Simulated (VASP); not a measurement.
# FeSi16 (a cell with a defect) in VASP: a series of runs, part 2 of 2

VASP 6.6.1. Earlier steps stand in the parts before.

### 4 Single point, revPBE

INCAR reads:

```
SYSTEM = FeSi16
ALGO     = Normal         ! electronic algorithm
EDIFF    = 1E-6           ! SCF threshold, eV
ENCUT    = 520            ! plane-wave cutoff, eV
GGA      = RE             ! functional
GGA_COMPAT= .False.      
ISIF     = 2              ! what is computed and relaxed
ISMEAR   = -1             ! smearing method
ISYM     = 0            
LASPH    = .True.         ! aspherical terms in the spheres
LCHARG   = .True.         ! write CHGCAR
LELF     = .True.         ! ELF
LREAL    = .False.        ! projectors in reciprocal space
LVHAR    = .True.       
LWAVE    = .False.        ! write WAVECAR
NBANDS   = 50             ! bands
NELECT   = 70.0         
NELM     = 120            ! most SCF steps
PREC     = Accurate       ! precision mode
SIGMA    = 0.05           ! smearing width, eV
```

KPOINTS reads:

```
Automatic mesh
0
Gamma
  1 1 1
  0.25 0.25 0.25
```

POSCAR reads:

```
FeSi16
1.0
    0.0000000000      5.4327900000      5.4327900000
    5.4327900000      0.0000000000      5.4327900000
    5.4327900000      5.4327900000      0.0000000000
Si Fe
16 1
Direct
    0.0045090000      0.9898190000      0.0015960000
    0.5017200000      0.4909820000      0.5010620000
    0.1137690000      0.1375050000      0.1282470000
    0.6201970000      0.6281590000      0.6282950000
    0.9945100000      0.9981060000      0.4975780000
    0.4943760000      0.5148300000      0.9995100000
    0.1255230000      0.1282240000      0.6277940000
    0.6317160000      0.6147050000      0.1286570000
    0.0059410000      0.5018580000      0.9994510000
    0.5006320000      0.9858980000      0.5053250000
    0.1337290000      0.6164200000      0.1134180000
    0.6362890000      0.1290440000      0.6163830000
    0.4966370000      0.0035480000      0.9980350000
    0.9982870000      0.4992780000      0.4980410000
    0.6313180000      0.1121820000      0.1297080000
    0.1254120000      0.6262700000      0.6231300000
    0.3188100000      0.3061660000      0.3212670000
```

Potentials or basis: VASP PAW PBE potentials, release 64 (Si, Fe).

The run is started by

```console
> cat potpaw_PBE.64/Si/POTCAR potpaw_PBE.64/Fe/POTCAR > POTCAR
> mpirun -np 1 vasp_std > vasp.out
```

OUTCAR:

```text
SYSTEM = FeSi16
   EDIFF = 1E-6
   ENCUT = 520
   GGA = RE
   ISIF = 2
   ISMEAR = -1
   ISYM = 0
   LASPH = .True.
   LREAL = .False.
   NELECT = 70.0
   NELM = 120
   PREC = Accurate

 ion  position               nearest neighbor table
   1  0.005  0.990  0.002-  15 2.34  11 2.34   7 2.35   3 2.41
   2  0.502  0.491  0.501-  12 2.27   8 2.34  16 2.36   4 2.40
   3  0.114  0.138  0.128-   9 2.29   5 2.32  13 2.40   1 2.41
   4  0.620  0.628  0.628-  10 2.24   6 2.33  14 2.37   2 2.40
   5  0.995  0.998  0.498-  12 2.25   3 2.32  16 2.33   7 2.46
   6  0.494  0.515  1.000-  11 2.27   8 2.30  17 2.32   4 2.33  15 2.53
   7  0.126  0.128  0.628-  17 2.22  14 2.33   1 2.35  10 2.36   5 2.46
   8  0.632  0.615  0.129-   6 2.30   2 2.34   9 2.35  13 2.44
   9  0.006  0.502  0.999-  11 2.24   3 2.29   8 2.35  16 2.36
  10  0.501  0.986  0.505-   4 2.24  17 2.25   7 2.36  15 2.36  12 2.45
  11  0.134  0.616  0.113-   9 2.24   6 2.27  17 2.31   1 2.34  14 2.41
  12  0.636  0.129  0.616-   5 2.25   2 2.27  13 2.40  10 2.45
  13  0.497  0.004  0.998-  15 2.35  12 2.40   3 2.40   8 2.44
  14  0.998  0.499  0.498-  17 2.26   7 2.33   4 2.37  16 2.38  11 2.41
  15  0.631  0.112  0.130-  17 2.29   1 2.34  13 2.35  10 2.36   6 2.53
  16  0.125  0.626  0.623-   5 2.33   9 2.36   2 2.36  14 2.38
  17  0.319  0.306  0.321-   7 2.22  10 2.25  14 2.26  15 2.29  11 2.31   6 2.32

IMPORTANT INFORMATION: All symmetrisations will be switched off!
NOSYMM: (Re-)initialisation of all symmetry stuff for point group C_1.

----------------------------------------------------------------------------------------

                                     Primitive cell

  volume of cell :     320.6998

  direct lattice vectors                    reciprocal lattice vectors
     0.000000000  5.432790000  5.432790000    -0.092033743  0.092033743  0.092033743
     5.432790000  0.000000000  5.432790000     0.092033743 -0.092033743  0.092033743
     5.432790000  5.432790000  0.000000000     0.092033743  0.092033743 -0.092033743

  length of vectors
[... 116 lines left out ...]
   GGA     = RE    functional components
   LHFCALC =     F    Hartree Fock is set to
   AEXX    =    0.0000 exact exchange contribution
   IVDW    =     0    specifies the selected vdW correction
   LEPSILON=     F    determine dielectric tensor
   LRPA    =     F    only Hartree local field effects (RPA)
 non-spin polarized calculation
  energy-cutoff  :      520.00
  volume of cell :      320.70
 maximum number of plane-waves:      8645
 NGX is ok and might be reduce to    60

 number of electron      69.9999999 magnetization

 Free energy of the ion-electron system (eV)
  ---------------------------------------------------
  ext. energy  EPLUGINS =         0.00000000
  ---------------------------------------------------
  free energy    TOTEN  =       -93.24489379 eV

  energy without entropy =      -93.23415603  energy(sigma->0) =      -93.23952491

 E-fermi :   6.1659     XC(G=0):  -9.4510

 val. band max:        6.0051798249   @ k =   0.2500   0.2500   0.2500
 cond. band min:       6.3520880547   @ k =   0.2500   0.2500   0.2500
 fundamental gap:      0.3469082298
 Fermi energy:         6.1659258872

 k-point     1 :       0.2500    0.2500    0.2500
  band No.  band energies     occupation
      1      -5.7443      2.00000
      2      -4.1886      2.00000
      3      -3.6444      2.00000
      4      -3.3981      2.00000
      5      -3.2881      2.00000
      6      -2.6847      2.00000
[... 189 lines left out ...]
     46       8.5811      0.00000
     47       8.7897      0.00000
 [bands above 47 left out]

------------------------ aborting loop because EDIFF is reached ----------------------------------------

  FORCE on cell =-STRESS in cart. coord.  units (eV):
  Direction    XX          YY          ZZ          XY          YZ          ZX
  --------------------------------------------------------------------------------------
  -------------------------------------------------------------------------------------
  Total       -4.3090360     -3.6502649     -3.7455423     -1.1777150      0.2926850      0.7161178
  in kB      -21.5274188    -18.2362783    -18.7122726     -5.8837205      1.4622187      3.5776371
  external PRESSURE =     -19.4919899 kB  Pullay stress =       0.0000000 kB

 VOLUME and BASIS-vectors are now :
 -----------------------------------------------------------------------------
  energy-cutoff  :      520.00
  volume of cell :      320.70
      direct lattice vectors                 reciprocal lattice vectors
     0.000000000  5.432790000  5.432790000    -0.092033743  0.092033743  0.092033743
     5.432790000  0.000000000  5.432790000     0.092033743 -0.092033743  0.092033743
     5.432790000  5.432790000  0.000000000     0.092033743  0.092033743 -0.092033743

 POSITION                                       TOTAL-FORCE (eV/Angst)
 -----------------------------------------------------------------------------------
      5.38615      0.03317      5.40198         0.759464      0.312929      0.677512
      5.38957      5.44790      5.39314         0.663529     -0.346452      0.468540
      1.44377      1.31482      1.36512        -1.132770      0.475016     -0.124643
      6.82605      6.78279      6.78206        -1.415440      0.027227     -0.902672
      8.12574      8.10620     10.82546        -0.248744      0.763359      0.880357
      8.22709      8.11597      5.48280        -0.552128      1.129490      0.569939
[... 9 lines left out ...]
      6.78773      4.06667      4.08373        -0.270691      0.072013     -0.088378
      3.40871      3.47740      3.39536        -0.386315     -0.372488      0.640616
 -----------------------------------------------------------------------------------
    total drift:                                0.000154      0.000016     -0.000048

  FREE ENERGIE OF THE ION-ELECTRON SYSTEM (eV)
  ---------------------------------------------------
  free  energy   TOTEN  =       -93.2448937942 eV

  energy  without entropy=      -93.2341560277  energy(sigma->0) =      -93.23952491
```

OSZICAR:

```text
N       E                     dE             d eps       ncg     rms          rms(c)
DAV:   1     0.247019356149E+03    0.24702E+03   -0.26114E+04   400   0.117E+03
DAV:   2    -0.651725266746E+02   -0.31219E+03   -0.28977E+03   434   0.199E+02
DAV:   3    -0.943918264087E+02   -0.29219E+02   -0.27625E+02   536   0.632E+01
DAV:   4    -0.956960784977E+02   -0.13043E+01   -0.12883E+01   536   0.147E+01
DAV:   5    -0.957374779504E+02   -0.41399E-01   -0.41322E-01   528   0.274E+00    0.243E+01
DAV:   6    -0.115685350974E+03   -0.19948E+02   -0.19515E+02   606   0.112E+02    0.547E+01
DAV:   7    -0.955110895367E+02    0.20174E+02   -0.50418E+01   624   0.108E+02    0.201E+01
DAV:   8    -0.939692794465E+02    0.15418E+01   -0.29432E+01   630   0.564E+01    0.137E+01
DAV:   9    -0.933792709081E+02    0.59001E+00   -0.76666E+00   580   0.146E+01    0.431E+00
DAV:  10    -0.933133067487E+02    0.65964E-01   -0.21251E-01   536   0.199E+00    0.373E+00
DAV:  11    -0.932454988338E+02    0.67808E-01   -0.22494E-01   620   0.243E+00    0.141E+00
DAV:  12    -0.932463662842E+02   -0.86745E-03   -0.21049E-02   512   0.599E-01    0.991E-01
DAV:  13    -0.932447849318E+02    0.15814E-02   -0.86119E-03   604   0.569E-01    0.432E-01
DAV:  14    -0.932449858760E+02   -0.20094E-03   -0.14214E-03   560   0.202E-01    0.208E-01
DAV:  15    -0.932448674553E+02    0.11842E-03   -0.86687E-04   602   0.167E-01    0.679E-02
DAV:  16    -0.932449025411E+02   -0.35086E-04   -0.10995E-04   448   0.453E-02    0.346E-02
DAV:  17    -0.932448932228E+02    0.93182E-05   -0.65633E-05   660   0.403E-02    0.612E-03
DAV:  18    -0.932448937942E+02   -0.57137E-06   -0.27094E-06   352   0.860E-03
   1 F= -.93244894E+02 E0= -.93239525E+02  d E =-.107378E-01
```

stdout:

```text
POSCAR found type information on POSCAR SiFe
 POSCAR found :  2 types and      17 ions
 scaLAPACK will be used
 -----------------------------------------------------------------------------
|                                                                             |
|                                                                             |
|     You have a (more or less) 'large supercell' and for larger cells it     |
|     might be more efficient to use real-space projection operators.         |
|     Therefore, try LREAL= Auto in the INCAR file.                           |
|     Mind: For very accurate calculation, you might also keep the            |
|     reciprocal projection scheme (i.e. LREAL=.FALSE.).                      |
|                                                                             |
 -----------------------------------------------------------------------------

 -----------------------------------------------------------------------------
|                                                                             |
|                                                                             |
|     You enforced a specific xc type in the INCAR file but a different       |
|     I HOPE YOU KNOW WHAT YOU ARE DOING!                                     |
|                                                                             |
 -----------------------------------------------------------------------------

 LDA part: xc-table for (Slater+PW92), standard interpolation
 POSCAR, INCAR and KPOINTS ok, starting setup
 FFT: planning ... GRIDC
 FFT: planning ... GRID_SOFT
 FFT: planning ... GRID
 WAVECAR not read
 entering main loop
 the old and the new charge density differ
 old charge density:    72.00000 new   70.00000
    0.243E+01
```

It took 2.7 min on 1 thread of Intel Xeon 8481C, shared host; peak memory 0.49 GiB.

Results:

| Quantity | Value |
| --- | --- |
| Free energy | -93.2449 eV |
| Largest force | 1.934 eV/Å |

Forces on the atoms (eV/Å):
```
Si   0.759  0.313  0.678
Si   0.664 -0.346  0.469
Si  -1.133  0.475 -0.125
Si  -1.415  0.027 -0.903
Si  -0.249  0.763  0.880
Si  -0.552  1.129  0.570
Si  -0.518 -0.397 -1.821
Si   0.745 -0.320  0.603
Si  -0.532 -1.052 -0.488
Si   0.994  0.891  1.187
Si   0.881 -0.362 -0.240
Si   0.390 -0.177 -1.482
Si  -0.122 -0.031 -0.414
Si   1.312  0.219  0.587
Si  -0.566 -0.833 -0.053
Si  -0.271  0.072 -0.088
Fe  -0.386 -0.372  0.641
```

Caveat: the cell carries a net charge on a neutralising background, which shifts energy and pressure; the cell is charged against a uniform background, so pressure and absolute levels hang on convention; the PAW data sets were made with another functional, which shifts forces and pressure a little. Spin polarisation is off, so any magnetic state and its effect on volume and gap are missing.
